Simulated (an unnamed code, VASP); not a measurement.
**Ti3SiPd: VASP beside the unnamed code**

Contents of INCAR:

```
PREC = Accurate
ENCUT = 500
EDIFF = 1E-7
ISMEAR = 0
SIGMA = 0.1
LREAL = False
LASPH = True
NELM = 120
ALGO = Normal
ISIF = 3
LWAVE = False
LCHARG = False
GGA = PE
IBRION = 2
NSW = 100
EDIFFG = -0.01
GGA_COMPAT = False
NELMIN = 4
```

KPOINTS

```
Automatic mesh
0
Gamma
  8 8 6
```

POSCAR

```
Ti3SiPd
1.0
    4.5066926122      0.0000000000      0.0000000000
    0.0000000000      4.5066926122      0.0000000000
    0.0000000000      0.0000000000      4.8992114180
Ti Si Pd
3 1 1
Direct
    0.5000000000      0.0000000000      0.3788806895
    0.0000000000      0.5000000000      0.3788806895
    0.5000000000      0.5000000000      0.7169285430
    0.5000000000      0.5000000000      0.2083189015
    0.0000000000      0.0000000000      0.7076877765
```

Input for the unnamed code:

```yaml
crystal:
  lattice:
    - [4.5066926122, 0.0, 0.0]
    - [0.0, 4.5066926122, 0.0]
    - [0.0, 0.0, 4.899211418]
  atoms:
    - { symbol: Ti, position: [0.5, 0.0, 0.3788806895] }
    - { symbol: Ti, position: [0.0, 0.5, 0.3788806895] }
    - { symbol: Ti, position: [0.5, 0.5, 0.716928543] }
    - { symbol: Si, position: [0.5, 0.5, 0.2083189015] }
    - { symbol: Pd, position: [0.0, 0.0, 0.7076877765] }
basis:
  ecutwfc: 420
kpoints:
  mp_grid: { grid: [8, 8, 6] }
hamiltonian:
  xc: pbe
scf:
  occupations: { method: gaussian, width: 0.1 }
output:
  forces: true
  stress: true
  eigenvalues: true
  write_density: true
  write_potential: true
  elf: true
  volumetric_format: npy
relax:
  adjacent_minimum: "off"
  f_tol: 0.01
  max_steps: 80
  cell: { stress_tol: 0.05 }
```

Alike in both runs: task relaxation of cell and atoms; functional PBE; k mesh 8 × 8 × 6; occupations gaussian, width 0.1 eV; no spin polarisation.

|  | VASP | unnamed code |
| --- | --- | --- |
| version | VASP 6.6.1 | unnamed code |
| potentials or method | VASP PAW PBE potentials, release 64 (Ti_sv, Si, Pd) | scalar-relativistic, plane waves, PAW |
| plane-wave cutoff (eV) | 500 | 420 |
| valence electrons in the cell | 50 | 58 |

```tsv
	VASP	unnamed code	unnamed code less VASP
gap on the k mesh at the Fermi level, each at its own relaxed structure (eV)	none	none	-
relaxed volume (Å³/atom)	19.92	19.92	-0.002
relaxed length of the cell vector where the two differ most in proportion (Å)	4.925	4.915	-0.0109
```

A gap of «none» marks a metal or a gap that the smearing closes. VASP's potentials hold 50 valence electrons a cell and the unnamed code's 58, so a difference there can come from the potentials and not from the codes.

Run times:

- unnamed code: 208 s of wall time on 1 thread of an AMD EPYC (Zen 3), started by `dft run input.yaml --threads 1 --pin off --max-ram 2560MiB --backend cpu --events-out ev --progress --plain --runs-dir out`.

Each time is that of a single run on a host shared with other jobs, which can slow it. The unnamed code's time covers its whole relaxation, of 4 steps. The unnamed code was a development build.
